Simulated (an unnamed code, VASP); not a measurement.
## Two plane-wave programs on Zr3Si

Contents of INCAR:

```
PREC     = Accurate       # precision mode
ENCUT    = 520            # plane-wave cutoff, eV
EDIFF    = 1E-7           # SCF threshold, eV
ISMEAR   = 0              # smearing method
SIGMA    = 0.05           # smearing width, eV
LREAL    = F              # projectors in reciprocal space
LASPH    = T              # aspherical terms in the spheres
NELM     = 80             # most SCF steps
ALGO     = Normal         # electronic algorithm
ISIF     = 2              # what is computed and relaxed
LWAVE    = F              # write WAVECAR
LCHARG   = F              # write CHGCAR
GGA      = PS             # functional
NBANDS   = 28             # bands
```

The input KPOINTS:

```
Automatic mesh
0
Gamma
  8 8 8
```

The input POSCAR:

```
Zr3Si
1.0
    4.2742365147      0.0000000000      0.0000000000
    0.0000000000      4.2742365147      0.0000000000
    0.0000000000      0.0000000000      4.2742365147
Zr Si
3 1
Direct
    0.0000000000      0.5000000000      0.5000000000
    0.5000000000      0.5000000000      0.0000000000
    0.5000000000      0.0000000000      0.5000000000
    0.0000000000      0.0000000000      0.0000000000
```

Input for the unnamed code:

```yaml
crystal:
  lattice:
    - [4.2742365147, 0.0, 0.0]
    - [0.0, 4.2742365147, 0.0]
    - [0.0, 0.0, 4.2742365147]
  atoms:
    - { symbol: Zr, position: [0.0, 0.5, 0.5] }
    - { symbol: Zr, position: [0.5, 0.5, 0.0] }
    - { symbol: Zr, position: [0.5, 0.0, 0.5] }
    - { symbol: Si, position: [0.0, 0.0, 0.0] }
basis:
  ecutwfc: 420
  ecutrho_ratio: 4
kpoints:
  mp_grid: { grid: [8, 8, 8] }
hamiltonian:
  xc: pbesol
scf:
  occupations: { method: gaussian, width: 0.05 }
output:
  forces: true
  stress: true
  eigenvalues: true
```

Alike in both runs: task single point; functional PBEsol; k mesh 8 × 8 × 8; occupations gaussian, width 0.05 eV; no spin polarisation.

|  | VASP | unnamed code |
| --- | --- | --- |
| version | VASP 6.6.1 | unnamed code |
| potentials or method | VASP PAW PBE potentials, release 64 (Zr_sv, Si) | scalar-relativistic, plane waves, PAW |
| plane-wave cutoff (eV) | 520 | 420 |
| valence electrons in the cell | 40 | 40 |

The unnamed code gave:

* pressure (GPa): -1.4

**Question.** Estimate VASP's values.

**Answer.** Pressure (GPa): -1.3.

VASP's potentials were made for PBE, not for PBEsol. With one functional, cell and mesh, what is left measures potentials, basis and numerics.
